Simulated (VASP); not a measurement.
# TeAs3 (Pm-3n) in VASP: further runs

Aim: see how the results for TeAs3 move with the level of theory and the settings. Levels: RPBE, PBE. Tasks: single point.

All numbers are computed with VASP 6.6.1; they aren't measurements. Logs are shortened: lines on timing, memory, paths and dates and some standing lists are left out, and cuts for length are marked.

### Step 1. The cell of the first run

Symmetry: Pm-3n, No. 223, cubic system. The conventional cell has a = 5.584 Å, b = 5.584 Å, c = 5.584 Å, α = 90.00°, β = 90.00°, γ = 90.00°. Te (site symmetry m-3) has 12 As at 3.12 Å within 4.1 Å. Within 3.7 Å of As (site symmetry -4m2) lie 10 As at 2.79 to 3.42 Å and 4 Te at 3.12 Å.

### Step 2. Single point, RPBE

INCAR

```
  PREC = Accurate
  ENCUT = 500
  EDIFF = 1E-6
  ISMEAR = 0
  SIGMA = 0.1
  LREAL = False
  LASPH = True
  NELM = 120
  ALGO = Normal
  ISIF = 2
  LWAVE = False
  LCHARG = True
  GGA = RP
  LELF = True
  LVHAR = True
  NBANDS = 31
  GGA_COMPAT = False
```

KPOINTS

```
Automatic mesh
0
Gamma
  8 8 8
```

POSCAR

```
TeAs3
1.0
    5.5844156134      0.0000000000      0.0000000000
    0.0000000000      5.5844156134      0.0000000000
    0.0000000000      0.0000000000      5.5844156134
Te As
2 6
Direct
    0.0000000000      0.0000000000      0.0000000000
    0.5000000000      0.5000000000      0.5000000000
    0.0000000000      0.5000000000      0.2500000000
    0.0000000000      0.5000000000      0.7500000000
    0.2500000000      0.0000000000      0.5000000000
    0.7500000000      0.0000000000      0.5000000000
    0.5000000000      0.7500000000      0.0000000000
    0.5000000000      0.2500000000      0.0000000000
```

Potentials or basis: VASP PAW PBE potentials, release 64 (Te, As).

Run with:

```sh
$ cat potpaw_PBE.64/Te/POTCAR potpaw_PBE.64/As/POTCAR > POTCAR
$ mpirun -np 1 vasp_std > vasp.out
```

OUTCAR:

```text
PREC = Accurate
   ENCUT = 500
   EDIFF = 1E-6
   ISMEAR = 0
   LREAL = False
   LASPH = True
   NELM = 120
   ISIF = 2
   GGA = RP

 ion  position               nearest neighbor table
   1  0.000  0.000  0.000-   3 3.12   4 3.12   5 3.12   6 3.12   7 3.12   8 3.12   5 3.12   6 3.12
                             3 3.12   4 3.12   7 3.12   8 3.12
   2  0.500  0.500  0.500-   3 3.12   4 3.12   5 3.12   6 3.12   7 3.12   8 3.12   7 3.12   8 3.12
                             5 3.12   6 3.12   3 3.12   4 3.12
   3  0.000  0.500  0.250-   4 2.79   4 2.79   1 3.12   2 3.12   1 3.12   2 3.12
   4  0.000  0.500  0.750-   3 2.79   3 2.79   1 3.12   2 3.12   1 3.12   2 3.12
   5  0.250  0.000  0.500-   6 2.79   6 2.79   1 3.12   1 3.12   2 3.12   2 3.12
   6  0.750  0.000  0.500-   5 2.79   5 2.79   1 3.12   1 3.12   2 3.12   2 3.12
   7  0.500  0.750  0.000-   8 2.79   8 2.79   1 3.12   2 3.12   2 3.12   1 3.12
   8  0.500  0.250  0.000-   7 2.79   7 2.79   1 3.12   2 3.12   2 3.12   1 3.12

  LATTYP: Found a simple cubic cell.
 ALAT       =     5.5844156134

  Lattice vectors:

 A1 = (   5.5844156134,   0.0000000000,   0.0000000000)
 A2 = (   0.0000000000,   5.5844156134,   0.0000000000)
 A3 = (   0.0000000000,   0.0000000000,   5.5844156134)

Analysis of symmetry for initial positions (statically):
=====================================================================
 Subroutine PRICEL returns:
 Original cell was already a primitive cell.

 Routine SETGRP: Setting up the symmetry group for a
 simple cubic supercell.

 Subroutine GETGRP returns: Found 48 space group operations
 (whereof 24 operations were pure point group operations)
 out of a pool of 48 trial point group operations.

The static configuration has the point symmetry T_h .
 The point group associated with its full space group is O_h .

Analysis of symmetry for dynamics (positions and initial velocities):
=====================================================================
 Subroutine PRICEL returns:
 Original cell was already a primitive cell.

 Routine SETGRP: Setting up the symmetry group for a
 simple cubic supercell.

 Subroutine GETGRP returns: Found 48 space group operations
 (whereof 24 operations were pure point group operations)
 out of a pool of 48 trial point group operations.

The dynamic configuration has the point symmetry T_h .
 The point group associated with its full space group is O_h .

 Subroutine INISYM returns: Found 48 space group operations
 (whereof 24 operations are pure point group operations),
 and found     1 'primitive' translations

----------------------------------------------------------------------------------------

                                     Primitive cell

  volume of cell :     174.1539

  direct lattice vectors                    reciprocal lattice vectors
     5.584415613  0.000000000  0.000000000     0.179069767  0.000000000  0.000000000
     0.000000000  5.584415613  0.000000000     0.000000000  0.179069767  0.000000000
     0.000000000  0.000000000  5.584415613     0.000000000  0.000000000  0.179069767

  length of vectors
     5.584415613  5.584415613  5.584415613     0.179069767  0.179069767  0.179069767

  position of ions in fractional coordinates (direct lattice)
     0.000000000  0.000000000  0.000000000
     0.500000000  0.500000000  0.500000000
     0.000000000  0.500000000  0.250000000
     0.000000000  0.500000000  0.750000000
     0.250000000  0.000000000  0.500000000
     0.750000000  0.000000000  0.500000000
     0.500000000  0.750000000  0.000000000
     0.500000000  0.250000000  0.000000000

  ion indices of the primitive-cell ions
   primitive index   ion index
                 1           1
                 2           2
                 3           3
                 4           4
                 5           5
                 6           6
                 7           7
                 8           8

----------------------------------------------------------------------------------------

 KPOINTS: Automatic mesh

Automatic generation of k-mesh.
 Grid dimensions read from file:
 generate k-points for:    8    8    8

 Generating k-lattice:

  Cartesian coordinates                     Fractional coordinates (reciprocal lattice)
     0.022383721  0.000000000  0.000000000     0.125000000  0.000000000  0.000000000
     0.000000000  0.022383721  0.000000000     0.000000000  0.125000000  0.000000000
     0.000000000  0.000000000  0.022383721     0.000000000  0.000000000  0.125000000

  Length of vectors
     0.022383721  0.022383721  0.022383721

  Shift w.r.t. Gamma in fractional coordinates (k-lattice)
     0.000000000  0.000000000  0.000000000

 Subroutine IBZKPT returns following result:
 ===========================================

 Found     35 irreducible k-points:

 Following reciprocal coordinates:
            Coordinates               Weight
  0.000000  0.000000  0.000000      1.000000
  0.125000  0.000000  0.000000      6.000000
  0.250000  0.000000  0.000000      6.000000
  0.375000  0.000000  0.000000      6.000000
  0.500000  0.000000  0.000000      3.000000
  0.125000  0.125000  0.000000     12.000000
[... 16 lines left out ...]
  0.375000  0.375000  0.125000     24.000000
  0.500000  0.375000  0.125000     24.000000
 [... further k-points ...]
   k-points           NKPTS =     35   k-points in BZ     NKDIM =     35   number of bands    NBANDS=     31
   number of dos      NEDOS =    301   number of ions     NIONS =      8
   total plane-waves  NPLWV =  74088
   dimension x,y,z NGX =    42 NGY =   42 NGZ =   42
   dimension x,y,z NGXF=    84 NGYF=   84 NGZF=   84
   ions per type =               2   6
   NGX,Y,Z   is equivalent  to a cutoff of  12.50, 12.50, 12.50 a.u.
   NGXF,Y,Z  is equivalent  to a cutoff of  25.01, 25.01, 25.01 a.u.
 SYSTEM =  unknown system
   PREC   = accura    normal or accurate (medium, high low for compatibility)
   ISTART =      0    job   : 0-new  1-cont  2-samecut
   ICHARG =      2    charge: 1-file 2-atom 10-const
   ISPIN  =      1    spin polarized calculation?
   LNONCOLLINEAR =      F non collinear calculations
   LSORBIT =      F    spin-orbit coupling
   LASPH  =      T    aspherical Exc in radial PAW
   ENCUT  =  500.0 eV  36.75 Ry    6.06 a.u.  10.18 10.18 10.18*2*pi/ulx,y,z
   NELM   =    120;   NELMIN=  2; NELMDL= -5     # of ELM steps
   EDIFF  = 0.1E-05   stopping-criterion for ELM
   LREAL  =      F    real-space projection
   EDIFFG = 0.1E-04   stopping-criterion for IOM
   NSW    =      0    number of steps for IOM
   IBRION =     -1    ionic relax: 0-MD 1-quasi-New 2-CG
   NFREE  =      0    steps in history (QN), initial steepest desc. (CG)
   ISIF   =      2    stress and relaxation
   ISYM   =      2    0-nonsym 1-usesym 2-fastsym
   POTIM  = 0.5000    time-step for ionic-motion
   TEBEG  =    0.0;   TEEND  =   0.0 temperature during run
   PSTRESS=    0.0 pullay stress
   NELECT =      42.0000    total number of electrons
   NUPDOWN=      -1.0000    fix difference up-down
   EMIN   =  10.00;   EMAX   =-10.00  energy-range for DOS
   EFERMI =   0.00;   METHOD = LEGACY
   ISMEAR =     0;   SIGMA  =   0.10  broadening in eV -4-tet -1-fermi 0-gaus
   EFERMI_NEDOS =   21; number of points for ismear=-14 and -15
   IALGO  =     38    algorithm
   IMIX   =      4    mixing-type and parameters
     AMIX     =   0.40;   BMIX     =  1.00
     AMIX_MAG =   1.60;   BMIX_MAG =  1.00
  volume/ion in A,a.u.               =      21.77       146.91
  Fermi-wavevector in a.u.,A,eV,Ry     =   1.019014  1.925657 14.128150  1.038390
  Thomas-Fermi vector in A             =   2.152504
   LORBIT       =      0    0 simple, 1 ext, 2 COOP (PROOUT), +10 PAW based schemes
   GGA     = RP    functional components
   LHFCALC =     F    Hartree Fock is set to
   AEXX    =    0.0000 exact exchange contribution
   IVDW    =     0    specifies the selected vdW correction
   LEPSILON=     F    determine dielectric tensor
   LRPA    =     F    only Hartree local field effects (RPA)
 non-spin polarized calculation
 Gauss-broadening in eV      SIGMA  =   0.10
  energy-cutoff  :      500.00
  volume of cell :      174.15
 maximum number of plane-waves:      4468
 NGX is ok and might be reduce to    42

 number of electron      42.0000006 magnetization

 Free energy of the ion-electron system (eV)
  ---------------------------------------------------
  ext. energy  EPLUGINS =         0.00000000
  ---------------------------------------------------
  free energy    TOTEN  =       -26.12936045 eV

  energy without entropy =      -26.10251345  energy(sigma->0) =      -26.11593695

 E-fermi :   6.9566     XC(G=0): -10.4434

 val. band max:        6.9417376964   @ k =   0.2500   0.0000   0.0000
 cond. band min:       6.9589098953   @ k =   0.5000   0.1250   0.0000
 fundamental gap:      0.0171721988
 Fermi energy:         6.9566082541

 k-point     1 :       0.0000    0.0000    0.0000
  band No.  band energies     occupation
      1      -7.7816      2.00000
      2      -4.9264      2.00000
      3      -4.3250      2.00000
      4      -4.3250      2.00000
      5      -2.5649      2.00000
      6      -2.5649      2.00000
[... 23 lines left out ...]
     30      12.6499      0.00000
     31      12.6511      0.00000

 k-point     2 :       0.1250    0.0000    0.0000
  band No.  band energies     occupation
      1      -7.7130      2.00000
      2      -5.0492      2.00000
      3      -4.4422      2.00000
      4      -4.2706      2.00000
      5      -2.5358      2.00000
      6      -2.5358      2.00000
[... 23 lines left out ...]
     30      11.9813      0.00000
     31      12.5981      0.00000

 k-point     3 :       0.2500    0.0000    0.0000
  band No.  band energies     occupation
      1      -7.5082      2.00000
      2      -5.5365      2.00000
      3      -4.3980      2.00000
      4      -4.1182      2.00000
      5      -2.6621      2.00000
      6      -2.5133      2.00000
[... 703 lines left out ...]
     30       9.7354      0.00000
     31       9.8073      0.00000

 k-point    24 :       0.5000    0.3750    0.1250
  band No.  band energies     occupation
      1      -6.0925      2.00000
      2      -6.0773      2.00000
      3      -5.0498      2.00000
      4      -4.8495      2.00000
      5      -3.5187      2.00000
      6      -3.1961      2.00000
[... 23 lines left out ...]
     30       9.7532      0.00000
     31       9.8761      0.00000

 [... further k-points ...]
[... 5 lines left out ...]
  --------------------------------------------------------------------------------------
  -------------------------------------------------------------------------------------
  Total        1.5298290      1.5298290      1.5298290      0.0000000      0.0000000      0.0000000
  in kB       14.0740885     14.0740885     14.0740885      0.0000000      0.0000000      0.0000000
  external PRESSURE =      14.0740885 kB  Pullay stress =       0.0000000 kB

 VOLUME and BASIS-vectors are now :
 -----------------------------------------------------------------------------
  energy-cutoff  :      500.00
  volume of cell :      174.15
      direct lattice vectors                 reciprocal lattice vectors
     5.584415613  0.000000000  0.000000000     0.179069767  0.000000000  0.000000000
     0.000000000  5.584415613  0.000000000     0.000000000  0.179069767  0.000000000
     0.000000000  0.000000000  5.584415613     0.000000000  0.000000000  0.179069767

 POSITION                                       TOTAL-FORCE (eV/Angst)
 -----------------------------------------------------------------------------------
      0.00000      0.00000      0.00000         0.000000      0.000000     -0.000000
      2.79221      2.79221      2.79221         0.000000      0.000000     -0.000000
      0.00000      2.79221      1.39610         0.000000     -0.000000     -0.000000
      0.00000      2.79221      4.18831         0.000000      0.000000      0.000000
      1.39610      0.00000      2.79221         0.000000     -0.000000      0.000000
      4.18831      0.00000      2.79221        -0.000000     -0.000000     -0.000000
      2.79221      4.18831      0.00000         0.000000      0.000000     -0.000000
      2.79221      1.39610      0.00000        -0.000000      0.000000      0.000000
 -----------------------------------------------------------------------------------
    total drift:                                0.000000     -0.000000     -0.000000

  FREE ENERGIE OF THE ION-ELECTRON SYSTEM (eV)
  ---------------------------------------------------
  free  energy   TOTEN  =       -26.1293604489 eV

  energy  without entropy=      -26.1025134517  energy(sigma->0) =      -26.11593695
```

Wall time 2.4 min (1 thread of Intel Xeon 8481C, shared host); peak memory 0.34 GiB.

Results:

| Item | Value |
| --- | --- |
| Free energy | -26.1294 eV |
| Pressure | 1.4 GPa |
| Band gap on the k mesh | zero (bands 21 and 22 overlap by 1.10 eV) |

Levels at points of the mesh, in eV from the Fermi level:
```tsv
k point	band 17	band 18	band 19	band 20	band 21	band 22	band 23	band 24	band 25	band 26
(0.00, 0.00, 0.00)	-2.46	-1.92	-1.92	-1.92	0.56	0.56	0.56	0.87	0.87	0.87
(0.50, 0.00, 0.00)	-1.70	-1.70	-0.98	-0.98	-0.05	-0.05	0.60	0.60	1.08	1.08
(0.50, 0.50, 0.00)	-1.59	-1.59	-0.86	-0.82	-0.64	0.32	0.88	0.88	1.27	1.27
(0.50, 0.50, 0.50)	-0.18	-0.18	-0.18	-0.18	-0.18	-0.18	-0.18	-0.18	-0.18	-0.18
```

Caveat: the PAW data sets were made with another functional, which shifts forces and pressure a little; spin-orbit coupling is left out, which moves the levels of the heavy elements.

### Step 3. Single point, PBE

This run uses another cell than the first one, of 21.84 Å³/atom.

INCAR

```
PREC = Accurate
ENCUT = 500
EDIFF = 1E-6
ISMEAR = 0
SIGMA = 0.1
LREAL = F
LASPH = T
NELM = 120
ALGO = Normal
ISIF = 2
LWAVE = F
LCHARG = F
GGA = PE
NBANDS = 31
GGA_COMPAT = F
```

KPOINTS

```
regular mesh
0
Gamma
  4 4 4
```

POSCAR: that of step 2 with these lines changed.

```diff
@@ -2,5 +2,5 @@
 1.0
-    5.5844156134      0.0000000000      0.0000000000
-    0.0000000000      5.5844156134      0.0000000000
-    0.0000000000      0.0000000000      5.5844156134
+    5.5901733362      0.0000000000      0.0000000000
+    0.0000000000      5.5901733362      0.0000000000
+    0.0000000000      0.0000000000      5.5901733362
 Te As
```

Potentials or basis: VASP PAW PBE potentials, release 64 (Te, As).

Run with:

```sh
$ cat potpaw_PBE.64/Te/POTCAR potpaw_PBE.64/As/POTCAR > POTCAR
$ mpirun -np 1 vasp_std > vasp.out
```

It took 2.3 min on 1 thread of Intel Xeon 8481C, shared host; peak memory 0.26 GiB.

It converged, with:

```
Free energy            : -29.1717 eV
Pressure               : -0.4 GPa
Band gap on the k mesh : zero (bands 21 and 22 overlap by 0.92 eV)
```

Levels at points of the mesh, in eV from the Fermi level:
| k point | band 18 | band 19 | band 20 | band 21 | band 22 | band 23 | band 24 | band 25 |
| --- | --- | --- | --- | --- | --- | --- | --- | --- |
| (0.00, 0.00, 0.00) | -1.83 | -1.83 | -1.83 | 0.64 | 0.64 | 0.64 | 0.94 | 0.94 |
| (0.50, 0.00, 0.00) | -1.61 | -0.89 | -0.89 | 0.02 | 0.02 | 0.66 | 0.66 | 1.15 |
| (0.50, 0.50, 0.00) | -1.49 | -0.77 | -0.74 | -0.60 | 0.40 | 0.96 | 0.96 | 1.34 |
| (0.50, 0.50, 0.50) | -0.09 | -0.09 | -0.09 | -0.09 | -0.09 | -0.09 | -0.09 | -0.09 |

Caveat: spin-orbit coupling is left out, which moves the levels of the heavy elements.

### Step 4. Single point, PBE

INCAR

```
SYSTEM = TeAs3
PREC = Accurate ; ENCUT = 500
EDIFF = 1E-6 ; ISMEAR = 0
SIGMA = 0.1 ; LREAL = .False.
LASPH = .True. ; NELM = 120
ALGO = Normal ; ISIF = 2
LWAVE = .False. ; LCHARG = .False.
GGA = PE ; NBANDS = 31
GGA_COMPAT = .False.
```

KPOINTS

```
Automatic mesh
0
Gamma
  8 8 8
  0 0 0
```

POSCAR: that of step 3 with these lines changed.

```diff
@@ -2,5 +2,5 @@
 1.0
-    5.5901733362      0.0000000000      0.0000000000
-    0.0000000000      5.5901733362      0.0000000000
-    0.0000000000      0.0000000000      5.5901733362
+    5.5844156134      0.0000000000      0.0000000000
+    0.0000000000      5.5844156134      0.0000000000
+    0.0000000000      0.0000000000      5.5844156134
 Te As
```

Run with:

```sh
$ cat potpaw_PBE.64/Te/POTCAR potpaw_PBE.64/As/POTCAR > POTCAR
$ mpirun -np 1 vasp_std > vasp.out
```

It took 2.2 min on 1 thread of Intel Xeon 8481C, shared host; peak memory 0.34 GiB.

The run converged. Its results:

```
Free energy            : -29.2948 eV
Pressure               : 0.0 GPa
Band gap on the k mesh : zero (bands 21 and 22 overlap by 1.09 eV)
```

Levels at points of the mesh, in eV from the Fermi level:
| k point | band 19 | band 20 | band 21 | band 22 | band 23 | band 24 |
| --- | --- | --- | --- | --- | --- | --- |
| (0.00, 0.00, 0.00) | -1.92 | -1.92 | 0.56 | 0.56 | 0.56 | 0.87 |
| (0.50, 0.00, 0.00) | -0.98 | -0.98 | -0.06 | -0.06 | 0.59 | 0.59 |
| (0.50, 0.50, 0.00) | -0.85 | -0.82 | -0.66 | 0.32 | 0.88 | 0.88 |
| (0.50, 0.50, 0.50) | -0.18 | -0.18 | -0.18 | -0.18 | -0.17 | -0.17 |

Caveat: spin-orbit coupling is left out, which moves the levels of the heavy elements.

### Step 5. Summary

| level | cell | k mesh | gap on the mesh (eV) | pressure (GPa) |
| --- | --- | --- | --- | --- |
| RPBE | a = 5.584 Å, 8 atoms | 8 × 8 × 8 | none | 1.4 |
| PBE | a = 5.590 Å, 8 atoms | 4 × 4 × 4 | none | -0.4 |
| PBE | a = 5.584 Å, 8 atoms | 8 × 8 × 8 | none | 0.0 |

Alike in all rows: task single point; potentials or basis VASP PAW PBE potentials, release 64 (Te, As); no spin polarisation; cutoff (eV) 500; smearing gaussian 0.1 eV.

Caveats: spin-orbit coupling is left out, which moves the levels of the heavy elements; the PAW data sets were made with another functional, which shifts forces and pressure a little (at least some runs).

Absolute energies hang on the potentials; compare differences alone.

The gap in the log of VASP goes by the Fermi energy; the results here count the filled bands.